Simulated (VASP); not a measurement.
# NaCuI2 (P1) in VASP: single point with PBEsol

Aim: the single point of NaCuI2 with PBEsol.

Everything below comes from runs of VASP 6.6.1. Logs are shortened: lines on timing, memory, paths and dates and some standing lists are left out, and cuts for length are marked.

### 1 The cell of the first run

The typed cell holds 16 atoms: a = 8.456 Å, b = 8.383 Å, c = 7.251 Å, α = 85.22°, β = 89.29°, γ = 91.91°.

### 2 Single point, PBEsol

File INCAR:

```
SYSTEM = NaCuI2
ALGO = Normal
EDIFF = 1E-7
ENCUT = 520
GGA = PS
ISIF = 2
ISMEAR = -1
LASPH = .TRUE.
LCHARG = .FALSE.
LREAL = Auto
LWAVE = .FALSE.
NBANDS = 78
NELM = 100
PREC = Accurate
SIGMA = 0.05
```

File KPOINTS:

```
k-points
0
G
  2 2 4
  0 0 0
```

File POSCAR:

```
NaCuI2
1.0
    8.4549372146     -0.1393581042      0.0643324076
   -0.1441345230      8.3732193738      0.3800672004
    0.0397071817      0.2766951897      7.2453305122
Na Cu I
4 4 8
Direct
   -0.0486809478     -0.0232207361     -0.1725495401
   -0.0209429448      0.4769257077      0.0754035235
    0.4619901142      0.0057182552      0.1707179768
    0.4834888246      0.5397660670     -0.1685956573
    0.2768209288      0.2120314051      0.6060982518
    0.3188516730      0.9017055473      0.6645034941
    0.7305264700      0.3765686660      0.6074175960
    0.7149428643      0.6347320796      0.4147399509
    0.1179240079      0.0130655827      0.4372160454
    0.2399582727      0.2517621703     -0.0584658417
   -0.0132304366      0.5200452623      0.5107090164
    0.2312697979      0.7624867251     -0.0266077942
    0.6039866834     -0.1180272491      0.5604715704
    0.7252493116      0.2403348034     -0.0693086750
    0.4841960442      0.3843873520      0.4157689425
    0.7205064034      0.7316837512      0.0681964885
```

Potentials or basis: VASP PAW PBE potentials, release 64 (Na_pv, Cu, I).

Command:

```console
cat potpaw_PBE.64/Na_pv/POTCAR potpaw_PBE.64/Cu/POTCAR potpaw_PBE.64/I/POTCAR > POTCAR
mpirun -np 1 vasp_std > vasp.out
```

OUTCAR:

```text
SYSTEM = NaCuI2
   EDIFF = 1E-7
   ENCUT = 520
   GGA = PS
   ISIF = 2
   ISMEAR = -1
   LASPH = .TRUE.
   LREAL = Auto
   NELM = 100
   PREC = Accurate

 ion  position               nearest neighbor table
   1  0.951  0.977  0.827-  14 3.10   9 3.13  12 3.16
   2  0.979  0.477  0.075-  16 3.10  14 3.12  10 3.15
   3  0.462  0.006  0.171-
   4  0.483  0.540  0.831-  12 3.10  16 3.14  10 3.16
   5  0.277  0.212  0.606-  10 2.50   9 2.51  15 2.55   6 2.64
   6  0.319  0.902  0.665-  12 2.53   9 2.53  13 2.53   5 2.64
   7  0.731  0.377  0.607-   8 2.48  11 2.51  15 2.52  14 2.52
   8  0.715  0.635  0.415-   7 2.48  16 2.57  13 2.60  11 2.60  15 2.82
   9  0.118  0.013  0.437-   5 2.51   6 2.53   1 3.13
  10  0.240  0.252  0.942-   5 2.50   2 3.15   4 3.16
  11  0.987  0.520  0.511-   7 2.51   8 2.60
  12  0.231  0.762  0.973-   6 2.53   4 3.10   1 3.16
  13  0.604  0.882  0.560-   6 2.53   8 2.60
  14  0.725  0.240  0.931-   7 2.52   1 3.10   2 3.12
  15  0.484  0.384  0.416-   7 2.52   5 2.55   8 2.82
  16  0.721  0.732  0.068-   8 2.57   2 3.10   4 3.14

  LATTYP: Found a triclinic cell.
 ALAT       =    11.0704982105
 B/A-ratio  =     0.7638617674
 C/A-ratio  =     1.5667197512
 COS(alpha) =     0.0056898631
 COS(beta)  =     0.5783281632
 COS(gamma) =     0.7557085321

  Lattice vectors:

 A1 = (   8.4152300329,  -0.4160532939,  -7.1809981046)
 A2 = (   8.4549372146,  -0.1393581042,   0.0643324076)
 A3 = (   0.0647201596,  -8.9266097532, -14.8707282248)

Analysis of symmetry for initial positions (statically):
=====================================================================
 Subroutine PRICEL returns:
 Original cell was already a primitive cell.

 Routine SETGRP: Setting up the symmetry group for a
 triclinic supercell.

 Subroutine GETGRP returns: Found  1 space group operations
 (whereof  1 operations were pure point group operations)
 out of a pool of  2 trial point group operations.

The static configuration has the point symmetry C_1 .

Analysis of symmetry for dynamics (positions and initial velocities):
=====================================================================
 Subroutine PRICEL returns:
 Original cell was already a primitive cell.

 Routine SETGRP: Setting up the symmetry group for a
 triclinic supercell.

 Subroutine GETGRP returns: Found  1 space group operations
 (whereof  1 operations were pure point group operations)
 out of a pool of  2 trial point group operations.

The dynamic configuration has the point symmetry C_1 .

 Subroutine INISYM returns: Found  1 space group operations
 (whereof  1 operations are pure point group operations),
 and found     1 'primitive' translations

----------------------------------------------------------------------------------------

                                     Primitive cell

  volume of cell :     511.8728

  direct lattice vectors                    reciprocal lattice vectors
     8.454937215 -0.139358104  0.064332408     0.118313737  0.002069643 -0.000727443
    -0.144134523  8.373219374  0.380067200     0.002007327  0.119670873 -0.004581166
     0.039707182  0.276695190  7.245330512    -0.001155824 -0.006295933  0.138266701

  length of vectors
     8.456330330  8.383079895  7.250720731     0.118334074  0.119775350  0.138414795

  position of ions in fractional coordinates (direct lattice)
     0.951319052  0.976779264  0.827450460
     0.979057055  0.476925708  0.075403524
     0.461990114  0.005718255  0.170717977
     0.483488825  0.539766067  0.831404343
     0.276820929  0.212031405  0.606098252
     0.318851673  0.901705547  0.664503494
[... 8 lines left out ...]
     0.484196044  0.384387352  0.415768943
     0.720506403  0.731683751  0.068196488

  ion indices of the primitive-cell ions
   primitive index   ion index
                 1           1
                 2           2
                 3           3
                 4           4
                 5           5
                 6           6
[... 8 lines left out ...]
                15          15
                16          16

----------------------------------------------------------------------------------------

 KPOINTS: k-points

Automatic generation of k-mesh.
 Grid dimensions read from file:
 generate k-points for:    2    2    4

 Generating k-lattice:

  Cartesian coordinates                     Fractional coordinates (reciprocal lattice)
     0.059156869  0.001034821 -0.000363722     0.500000000 -0.000000000  0.000000000
     0.001003663  0.059835437 -0.002290583    -0.000000000  0.500000000  0.000000000
    -0.000288956 -0.001573983  0.034566675    -0.000000000  0.000000000  0.250000000

  Length of vectors
     0.059167037  0.059887675  0.034603699

  Shift w.r.t. Gamma in fractional coordinates (k-lattice)
     0.000000000  0.000000000  0.000000000

 Subroutine IBZKPT returns following result:
 ===========================================

 Found     12 irreducible k-points:

 Following reciprocal coordinates:
            Coordinates               Weight
  0.000000  0.000000  0.000000      1.000000
  0.500000  0.000000  0.000000      1.000000
 -0.000000  0.500000  0.000000      1.000000
  0.500000  0.500000  0.000000      1.000000
  0.000000  0.000000  0.250000      2.000000
  0.500000  0.000000  0.250000      2.000000
  0.000000  0.500000  0.250000      2.000000
  0.500000  0.500000  0.250000      2.000000
  0.000000  0.000000  0.500000      1.000000
  0.500000  0.000000  0.500000      1.000000
  0.000000  0.500000  0.500000      1.000000
  0.500000  0.500000  0.500000      1.000000
   k-points           NKPTS =     12   k-points in BZ     NKDIM =     12   number of bands    NBANDS=     78
   number of dos      NEDOS =    301   number of ions     NIONS =     16
   total plane-waves  NPLWV = 221184
   dimension x,y,z NGX =    64 NGY =   64 NGZ =   54
   dimension x,y,z NGXF=   128 NGYF=  128 NGZF=  108
   ions per type =               4   4   8
   NGX,Y,Z   is equivalent  to a cutoff of  12.58, 12.69, 12.38 a.u.
   NGXF,Y,Z  is equivalent  to a cutoff of  25.16, 25.38, 24.76 a.u.
 SYSTEM =  NaCuI2
   PREC   = accura    normal or accurate (medium, high low for compatibility)
   ISTART =      0    job   : 0-new  1-cont  2-samecut
   ICHARG =      2    charge: 1-file 2-atom 10-const
   ISPIN  =      1    spin polarized calculation?
   LNONCOLLINEAR =      F non collinear calculations
   LSORBIT =      F    spin-orbit coupling
   LASPH  =      T    aspherical Exc in radial PAW
   ENCUT  =  520.0 eV  38.22 Ry    6.18 a.u.  15.72 15.59 13.48*2*pi/ulx,y,z
   NELM   =    100;   NELMIN=  2; NELMDL= -5     # of ELM steps
   EDIFF  = 0.1E-06   stopping-criterion for ELM
   LREAL  =      T    real-space projection
   EDIFFG = 0.1E-05   stopping-criterion for IOM
   NSW    =      0    number of steps for IOM
   IBRION =     -1    ionic relax: 0-MD 1-quasi-New 2-CG
   NFREE  =      0    steps in history (QN), initial steepest desc. (CG)
   ISIF   =      2    stress and relaxation
   ISYM   =      2    0-nonsym 1-usesym 2-fastsym
   POTIM  = 0.5000    time-step for ionic-motion
   TEBEG  =    0.0;   TEEND  =   0.0 temperature during run
   PSTRESS=    0.0 pullay stress
   NELECT =     128.0000    total number of electrons
   NUPDOWN=      -1.0000    fix difference up-down
   EMIN   =  10.00;   EMAX   =-10.00  energy-range for DOS
   EFERMI =   0.00;   METHOD = LEGACY
   ISMEAR =    -1;   SIGMA  =   0.05  broadening in eV -4-tet -1-fermi 0-gaus
   EFERMI_NEDOS =   21; number of points for ismear=-14 and -15
   IALGO  =     38    algorithm
   IMIX   =      4    mixing-type and parameters
     AMIX     =   0.40;   BMIX     =  1.00
     AMIX_MAG =   1.60;   BMIX_MAG =  1.00
  volume/ion in A,a.u.               =      31.99       215.89
  Fermi-wavevector in a.u.,A,eV,Ry     =   1.031393  1.949050 14.473488  1.063771
  Thomas-Fermi vector in A             =   2.165539
   LORBIT       =      0    0 simple, 1 ext, 2 COOP (PROOUT), +10 PAW based schemes
   GGA     = PS    functional components
   LHFCALC =     F    Hartree Fock is set to
   AEXX    =    0.0000 exact exchange contribution
   IVDW    =     0    specifies the selected vdW correction
   LEPSILON=     F    determine dielectric tensor
   LRPA    =     F    only Hartree local field effects (RPA)
 non-spin polarized calculation
  energy-cutoff  :      520.00
  volume of cell :      511.87
 maximum number of plane-waves:     13810
 NGX is ok and might be reduce to    64
   NGX = 31   NGY = 31   NGZ = 27

 number of electron     128.0000001 magnetization

 Free energy of the ion-electron system (eV)
  ---------------------------------------------------
  ext. energy  EPLUGINS =         0.00000000
  ---------------------------------------------------
  free energy    TOTEN  =       -46.92763260 eV

  energy without entropy =      -46.92763260  energy(sigma->0) =      -46.92763260

 E-fermi :   3.4929     XC(G=0):  -8.2013

 val. band max:        2.4748480819   @ k =   0.0000   0.0000   0.0000
 cond. band min:       4.4843798648   @ k =   0.0000   0.0000   0.0000
 fundamental gap:      2.0095317829
 Fermi energy:         3.4928718447

 k-point     1 :       0.0000    0.0000    0.0000
  band No.  band energies     occupation
      1     -21.1693      2.00000
      2     -21.1677      2.00000
      3     -21.1569      2.00000
      4     -21.1135      2.00000
      5     -21.1037      2.00000
      6     -21.0981      2.00000
[... 68 lines left out ...]
     75       7.4927      0.00000
     76       7.6798      0.00000

 k-point     2 :       0.5000    0.0000    0.0000
  band No.  band energies     occupation
      1     -21.1693      2.00000
      2     -21.1677      2.00000
      3     -21.1569      2.00000
      4     -21.1135      2.00000
      5     -21.1037      2.00000
      6     -21.0981      2.00000
[... 782 lines left out ...]
 k-point    12 :       0.5000    0.5000    0.5000
  band No.  band energies     occupation
      1     -21.1693      2.00000
      2     -21.1677      2.00000
      3     -21.1569      2.00000
      4     -21.1135      2.00000
      5     -21.1037      2.00000
      6     -21.0981      2.00000
[... 68 lines left out ...]
     75       7.5296      0.00000
     76       7.6495      0.00000
 [bands above 76 left out]

------------------------ aborting loop because EDIFF is reached ----------------------------------------

  FORCE on cell =-STRESS in cart. coord.  units (eV):
  Direction    XX          YY          ZZ          XY          YZ          ZX
  --------------------------------------------------------------------------------------
  -------------------------------------------------------------------------------------
  Total        0.1668556      0.1733623      0.3639583      0.0156257     -0.0273628     -0.0068679
  in kB        0.5222632      0.5426292      1.1392004      0.0489089     -0.0856465     -0.0214967
  external PRESSURE =       0.7346976 kB  Pullay stress =       0.0000000 kB

 VOLUME and BASIS-vectors are now :
 -----------------------------------------------------------------------------
  energy-cutoff  :      520.00
  volume of cell :      511.87
      direct lattice vectors                 reciprocal lattice vectors
     8.454937215 -0.139358104  0.064332408     0.118313737  0.002069643 -0.000727443
    -0.144134523  8.373219374  0.380067200     0.002007327  0.119670873 -0.004581166
     0.039707182  0.276695190  7.245330512    -0.001155824 -0.006295933  0.138266701

 POSITION                                       TOTAL-FORCE (eV/Angst)
 -----------------------------------------------------------------------------------
      7.93541      8.27516      6.42759        -0.003795      0.000415      0.002364
      8.21212      3.87783      0.79057         0.002250     -0.000950      0.002687
      3.91205      0.03073      1.26880         0.000260     -0.000754      0.000898
      4.04308      4.68225      6.26005         0.000700      0.002951      0.000053
      2.33401      1.90451      4.48978        -0.002858      0.005551     -0.001064
      2.59229      7.68961      5.17777         0.004301     -0.003471      0.001685
[... 8 lines left out ...]
      4.05495      3.26612      3.18963         0.000201      0.007799     -0.008055
      5.98908      6.04501      0.81855        -0.005767      0.007361     -0.009821
 -----------------------------------------------------------------------------------
    total drift:                                0.000388     -0.007810     -0.000413

  FREE ENERGIE OF THE ION-ELECTRON SYSTEM (eV)
  ---------------------------------------------------
  free  energy   TOTEN  =       -46.9276325961 eV

  energy  without entropy=      -46.9276325955  energy(sigma->0) =      -46.92763260
```

Run time: 28 min. Hardware: 1 thread of Oxide Virtual Turin-like, shared host; peak memory 0.64 GiB.

What came out:

```yaml
Free_energy: -46.9276 eV
Pressure: 0.1 GPa
Largest_force: 0.026 eV/Å
Band_gap_on_the_k_mesh: 2.01 eV
```

Forces in eV/Å, atoms in the order of the input:
```
Na  -0.004  0.000  0.002
Na   0.002 -0.001  0.003
Na   0.000 -0.001  0.001
Na   0.001  0.003  0.000
Cu  -0.003  0.006 -0.001
Cu   0.004 -0.003  0.002
Cu  -0.001 -0.012 -0.001
Cu   0.000  0.009 -0.006
I   -0.012  0.000 -0.023
I   -0.009  0.001  0.007
I    0.019  0.000  0.000
I   -0.002 -0.006  0.009
I    0.008  0.004  0.008
I    0.003 -0.015  0.017
I    0.000  0.008 -0.008
I   -0.006  0.007 -0.010
```

Caveat: the PAW data sets were made with another functional, which shifts forces and pressure a little; spin-orbit coupling is left out, which moves the levels of the heavy elements.
